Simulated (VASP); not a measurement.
# GaN (R3m) in VASP: single point with r2SCAN

Aim: the single point of GaN with r2SCAN.

All numbers are computed with VASP 6.6.1; they aren't measurements. Logs are shortened: lines on timing, memory, paths and dates and some standing lists are left out, and cuts for length are marked.

**1. The cell of the first run**

It takes space group R3m (No. 160, trigonal). The conventional cell has a = 3.180 Å, b = 3.180 Å, c = 46.743 Å, α = 90.00°, β = 90.00°, γ = 120.00°. Within 2.6 Å of Ga (site symmetry 3m) lie 4 N at 1.95 Å. Ga (site symmetry 3m) has 4 N at 1.95 Å within 2.6 Å. Within 2.6 Å of Ga (site symmetry 3m) lie 4 N at 1.95 Å. Ga (site symmetry 3m) has 4 N at 1.95 Å and 1 Ga at 2.60 Å within 2.6 Å. Ga (site symmetry 3m) has 4 N at 1.95 Å within 2.6 Å. Ga (site symmetry 3m) has 3 N at 1.95 Å and 1 Ga at 2.60 Å within 2.6 Å. N (site symmetry 3m) has 4 Ga at 1.95 Å within 2.6 Å. Within 2.6 Å of N (site symmetry 3m) lie 4 Ga at 1.95 Å.

**2. Single point, r2SCAN**

Contents of POSCAR:

```
GaN
1.0
    2.2489367689     -2.2489367689      0.0000000000
    2.2489367689      0.0000000000     -2.2489367689
   10.4948883257      8.2461764505      8.2461764505
Ga N
6 6
Direct
    0.8680798600     -0.1319201400      0.3958000000
    0.2569631933      0.2569631933      0.2291333333
    0.4791965267      0.4791965267      0.5624666667
    0.7014298600      0.7014298600      0.8958000000
    0.0903131933      0.0903131933      0.7291333333
    0.6458465267      0.6458465267      0.0624666667
    0.5208590267      0.5208590267      0.4374666667
    0.9097423600      0.9097423600      0.2708000000
    0.1319756933      0.1319756933      0.6041333333
    0.3542090267      0.3542090267      0.9374666667
   -0.2569076400     -0.2569076400      0.7708000000
    0.2986256933      0.2986256933      0.1041333333
```

Contents of INCAR.step1:

```
  PREC = Accurate
  ENCUT = 520
  ISMEAR = 0
  SIGMA = 0.05
  LREAL = False
  LASPH = True
  NELM = 100
  NBANDS = 66
  GGA = PE
  ALGO = Normal
  EDIFF = 1E-4
  LWAVE = True
  LCHARG = False
```

Contents of INCAR.step2:

```
  PREC = Accurate
  ENCUT = 520
  EDIFF = 1E-6
  ISMEAR = 0
  SIGMA = 0.05
  LREAL = False
  LASPH = True
  NELM = 100
  ALGO = Normal
  ISIF = 2
  LWAVE = False
  LCHARG = False
  METAGGA = R2SCAN
  LMIXTAU = True
  NBANDS = 66
  ISTART = 1
```

Contents of KPOINTS:

```
Automatic mesh
0
Gamma
  10 10 2
```

Potentials or basis: VASP PAW PBE potentials, release 64 (Ga_d, N).

Launch:

```
> cat potpaw_PBE.64/Ga_d/POTCAR potpaw_PBE.64/N/POTCAR > POTCAR
> cp INCAR.step1 INCAR
> mpirun -np 1 vasp_std > vasp.out
> cp INCAR.step2 INCAR
> mpirun -np 1 vasp_std > vasp.out
```

OUTCAR:

```text
PREC = Accurate
   ENCUT = 520
   EDIFF = 1E-6
   ISMEAR = 0
   LREAL = False
   LASPH = True
   NELM = 100
   ISIF = 2
   METAGGA = R2SCAN
   ISTART = 1

 ion  position               nearest neighbor table
   1  0.868  0.868  0.396-   7 1.95   8 1.95   7 1.95   7 1.95
   2  0.257  0.257  0.229-   8 1.95  12 1.95   8 1.95   8 1.95
   3  0.479  0.479  0.562-   9 1.95   9 1.95   7 1.95   9 1.95
   4  0.701  0.701  0.896-  10 1.95  11 1.95  10 1.95  10 1.95   6 2.60
   5  0.090  0.090  0.729-  11 1.95   9 1.95  11 1.95  11 1.95
   6  0.646  0.646  0.062-  12 1.95  12 1.95  12 1.95   4 2.60
   7  0.521  0.521  0.437-   1 1.95   3 1.95   1 1.95   1 1.95
   8  0.910  0.910  0.271-   2 1.95   1 1.95   2 1.95   2 1.95
   9  0.132  0.132  0.604-   3 1.95   3 1.95   5 1.95   3 1.95
  10  0.354  0.354  0.937-   4 1.95   4 1.95   4 1.95
  11  0.743  0.743  0.771-   5 1.95   4 1.95   5 1.95   5 1.95
  12  0.299  0.299  0.104-   6 1.95   6 1.95   2 1.95   6 1.95

  LATTYP: Found a trigonal (rhomboedric) cell.
 ALAT       =    15.6888984022
 COS(alpha) =     0.9794520407

  Lattice vectors:

 A1 = (  10.4948883257,   8.2461764505,   8.2461764505)
 A2 = (   8.2459515568,  10.4951132194,   8.2461764505)
 A3 = (   8.2459515568,   8.2461764505,  10.4951132194)

Analysis of symmetry for initial positions (statically):
=====================================================================
 Subroutine PRICEL returns:
 Original cell was already a primitive cell.

 Routine SETGRP: Setting up the symmetry group for a
 trigonal (rhombohedral) supercell.

 Subroutine GETGRP returns: Found  2 space group operations
 (whereof  2 operations were pure point group operations)
 out of a pool of 12 trial point group operations.

The static configuration has the point symmetry C_1h.

Analysis of symmetry for dynamics (positions and initial velocities):
=====================================================================
 Subroutine PRICEL returns:
 Original cell was already a primitive cell.

 Routine SETGRP: Setting up the symmetry group for a
 trigonal (rhombohedral) supercell.

 Subroutine GETGRP returns: Found  2 space group operations
 (whereof  2 operations were pure point group operations)
 out of a pool of 12 trial point group operations.

The dynamic configuration has the point symmetry C_1h.

 Subroutine INISYM returns: Found  2 space group operations
 (whereof  2 operations are pure point group operations),
 and found     1 'primitive' translations
[... 142 lines left out ...]
   NFREE  =      0    steps in history (QN), initial steepest desc. (CG)
   ISIF   =      2    stress and relaxation
   ISYM   =      2    0-nonsym 1-usesym 2-fastsym
   POTIM  = 0.5000    time-step for ionic-motion
   TEBEG  =    0.0;   TEEND  =   0.0 temperature during run
   PSTRESS=    0.0 pullay stress
   NELECT =     108.0000    total number of electrons
   NUPDOWN=      -1.0000    fix difference up-down
   EMIN   =  10.00;   EMAX   =-10.00  energy-range for DOS
   EFERMI =   0.00;   METHOD = LEGACY
   ISMEAR =     0;   SIGMA  =   0.05  broadening in eV -4-tet -1-fermi 0-gaus
   EFERMI_NEDOS =   21; number of points for ismear=-14 and -15
   IALGO  =     38    algorithm
   IMIX   =      4    mixing-type and parameters
     AMIX     =   0.40;   BMIX     =  1.00
     AMIX_MAG =   1.60;   BMIX_MAG =  1.00
  volume/ion in A,a.u.               =      11.37        76.76
  Fermi-wavevector in a.u.,A,eV,Ry     =   1.514183  2.861391 31.194768  2.292751
  Thomas-Fermi vector in A             =   2.623875
   LORBIT       =      0    0 simple, 1 ext, 2 COOP (PROOUT), +10 PAW based schemes
   METAGGA = R2SCAN    functional components
   LHFCALC =     F    Hartree Fock is set to
   AEXX    =    0.0000 exact exchange contribution
   IVDW    =     0    specifies the selected vdW correction
   LEPSILON=     F    determine dielectric tensor
   LRPA    =     F    only Hartree local field effects (RPA)
 non-spin polarized calculation
 Gauss-broadening in eV      SIGMA  =   0.05
  energy-cutoff  :      520.00
  volume of cell :      136.49
 maximum number of plane-waves:      3700
   NGX = 11   NGY = 11   NGZ = 59

 number of electron     107.9999975 magnetization

 Free energy of the ion-electron system (eV)
  ---------------------------------------------------
  ext. energy  EPLUGINS =         0.00000000
  ---------------------------------------------------
  free energy    TOTEN  =      -129.25566922 eV

  energy without entropy =     -129.25566922  energy(sigma->0) =     -129.25566922

 E-fermi :   5.7013     XC(G=0): -12.6944

 val. band max:        5.4572957078   @ k =   0.1000   0.1000   0.0000
 cond. band min:       6.6205718218   @ k =   0.0000   0.0000   0.0000
 fundamental gap:      1.1632761140
 Fermi energy:         5.7013283447

 k-point     1 :       0.0000    0.0000    0.0000
  band No.  band energies     occupation
      1     -11.9130      2.00000
      2     -11.4848      2.00000
      3     -11.2439      2.00000
      4     -10.9242      2.00000
      5     -10.6807      2.00000
      6     -10.3021      2.00000
[... 1645 lines left out ...]
     65      13.9898      0.00000
     66      14.1222      0.00000

 [... further k-points ...]
[... 5 lines left out ...]
  --------------------------------------------------------------------------------------
  -------------------------------------------------------------------------------------
  Total        1.0338602      1.0366758      1.0366758      2.8313591      2.8365902      2.8313585
  in kB       12.1355487     12.1685990     12.1685990     33.2347601     33.2961640     33.2347537
  external PRESSURE =      12.1575822 kB  Pullay stress =       0.0000000 kB

 VOLUME and BASIS-vectors are now :
 -----------------------------------------------------------------------------
  energy-cutoff  :      520.00
  volume of cell :      136.49
      direct lattice vectors                 reciprocal lattice vectors
     2.248936769 -2.248936769  0.000000000     0.135867908 -0.308786657  0.135867908
     2.248936769  0.000000000 -2.248936769     0.135867908  0.135867908 -0.308786657
    10.494888326  8.246176451  8.246176451     0.037054547  0.037054547  0.037054547

 POSITION                                       TOTAL-FORCE (eV/Angst)
 -----------------------------------------------------------------------------------
      8.05839      1.31158      1.31158         0.099302      0.095876      0.095876
      3.56052      1.31158      1.31158         0.198903      0.207444      0.207444
      8.05839      3.56052      3.56052         0.094668      0.091410      0.091410
     12.55626      5.80945      5.80945        -0.608400     -0.611043     -0.611043
      8.05839      5.80945      5.80945         0.102433      0.111607      0.111607
      3.56052     -0.93736     -0.93736         0.155512      0.153579      0.153579
      6.93392      2.43605      2.43605        -0.094066     -0.094230     -0.094230
      6.93392      0.18711      0.18711        -0.058561     -0.060133     -0.060133
      6.93392      4.68499      4.68499        -0.096936     -0.098281     -0.098281
     11.43180      6.93392      6.93392        -0.193277     -0.193989     -0.193989
     11.43180      4.68499      4.68499        -0.145781     -0.147402     -0.147402
      2.43605      0.18711      0.18711         0.546204      0.545160      0.545160
 -----------------------------------------------------------------------------------
    total drift:                               -0.079744     -0.070373     -0.070373

  FREE ENERGIE OF THE ION-ELECTRON SYSTEM (eV)
  ---------------------------------------------------
  free  energy   TOTEN  =      -129.2556692210 eV

  energy  without entropy=     -129.2556692210  energy(sigma->0) =     -129.25566922
```

Run time: 16 min. Hardware: 1 thread of Intel Xeon 6975P-C (Granite Rapids), shared host; peak memory 0.51 GiB.

What came out:

| Property | Result |
| --- | --- |
| Free energy | -129.2557 eV |
| Pressure | 1.2 GPa |
| Largest force | 1.057 eV/Å |
| Band gap on the k mesh | 1.16 eV, indirect (least direct gap 1.17 eV) |

Forces in eV/Å, atoms in the order of the input:
```
Ga   0.099  0.096  0.096
Ga   0.199  0.207  0.207
Ga   0.095  0.091  0.091
Ga  -0.608 -0.611 -0.611
Ga   0.102  0.112  0.112
Ga   0.156  0.154  0.154
N   -0.094 -0.094 -0.094
N   -0.059 -0.060 -0.060
N   -0.097 -0.098 -0.098
N   -0.193 -0.194 -0.194
N   -0.146 -0.147 -0.147
N    0.546  0.545  0.545
```

Levels at points of the mesh, in eV from the valence-band top:
```
           k point  band 50  band 51  band 52  band 53  band 54  band 55  band 56  band 57  band 58  band 59
(0.00, 0.00, 0.00)    -0.43    -0.43    -0.14    -0.14    -0.01     1.16     2.84     3.42     4.48     4.63
(0.50, 0.00, 0.00)    -2.22    -2.03    -1.59    -1.28    -0.43     2.30     3.64     4.41     4.98     5.40
(0.50, 0.50, 0.00)    -1.96    -1.75    -1.68    -1.24    -0.50     2.34     3.59     4.29     5.22     5.54
(0.00, 0.00, 0.50)    -0.65    -0.47    -0.47    -0.13    -0.13     1.52     2.50     3.82     4.13     4.76
(0.50, 0.00, 0.50)    -1.96    -1.75    -1.68    -1.24    -0.50     2.34     3.59     4.29     5.22     5.54
(0.50, 0.50, 0.50)    -2.22    -2.03    -1.59    -1.28    -0.43     2.30     3.64     4.41     4.98     5.40
```

Caveat: the PAW data sets were made with another functional, which shifts forces and pressure a little. A k mesh can miss the band edges.
